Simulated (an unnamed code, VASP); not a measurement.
**Two plane-wave programs on MnSb**

```
Sb Mn
1.0
     4.14000    0.00000    0.00000
    -2.07000    3.58535    0.00000
     0.00000    0.00000    5.79000
Sb Mn
2 2
Direct
  0.33333 0.66667 0.25000
  0.66667 0.33333 0.75000
  0.00000 0.00000 0.00000
  0.00000 0.00000 0.50000
```

Alike in both runs: task single point; functional PBE; k mesh 8 × 8 × 5; occupations fermi-dirac, width 0.05 eV; collinear spin.

|  | VASP | unnamed code |
| --- | --- | --- |
| version | VASP 6.6.1 | unnamed code |
| potentials or method | VASP PAW PBE potentials, release 64 (Sb, Mn_pv) | PAW, plane waves, scalar-relativistic |
| plane-wave cutoff (eV) | 520 | 420 |
| valence electrons in the cell | 36 | 60 |

|  | VASP | unnamed code | unnamed code less VASP |
| --- | --- | --- | --- |
| pressure (GPa) | -3.5 | -3.5 | +0.02 |
| traceless stress, the component that is largest in VASP (GPa) | -0.25 | -0.26 | -0.012 |
| net moment per atom (μB) | 0.00 | 0.00 | 0.000 |
| size of the moment on the site where the two differ most (μB) | 3.33 | 3.36 | +0.035 |

Site moments also hang on the region over which each program counts them. VASP's potentials hold 36 valence electrons a cell and the unnamed code's 60, so a difference there can come from the potentials and not from the codes.

Spin-orbit coupling is off throughout.
